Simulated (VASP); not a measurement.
Here is a VASP 6.6.1 calculation.

File INCAR:

```
PREC = Accurate
ENCUT = 520
EDIFF = 1E-6
ISMEAR = 0
SIGMA = 0.02
LREAL = False
LASPH = True
NELM = 100
ALGO = Normal
ISIF = 2
LWAVE = False
LCHARG = False
GGA = PS
NBANDS = 36
```

Contents of KPOINTS:

```
Automatic mesh
0
Gamma
  12 12 4
```

Contents of POSCAR:

```
HgTe
1.0
    4.6483001232      0.0000000000      0.0000000000
   -2.3241500616      4.0255459911      0.0000000000
    0.0000000000      0.0000000000      9.8839759033
Hg Te
3 3
Direct
    0.3559816755      0.3559816755      0.0000000000
    0.0000000000      0.6440183245      0.6666666667
    0.6440183245      0.0000000000      0.3333333333
    0.4682047599      0.4682047599      0.5000000000
    0.0000000000      0.5317952401      0.1666666667
    0.5317952401      0.0000000000      0.8333333333
```

Potentials or basis: VASP PAW PBE potentials, release 64 (Hg, Te).

Command:

```bash
$ cat potpaw_PBE.64/Hg/POTCAR potpaw_PBE.64/Te/POTCAR > POTCAR
$ mpirun -np 1 vasp_std > vasp.out
```

(1) Predict the pressure.

(2) Predict the band gap on the k mesh.

Results:

(1) -0.5 GPa.

(2) 0.29 eV, indirect (least direct gap 0.32 eV).

Caveat: the PAW data sets were made with another functional, which shifts forces and pressure a little; spin-orbit coupling is left out, which moves the levels of the heavy elements.

Cost: the PBEsol single point behind this (6 atoms in its input) took 16 min on one MPI rank of AMD EPYC 7R43 (Zen 3). The host was shared with other jobs.
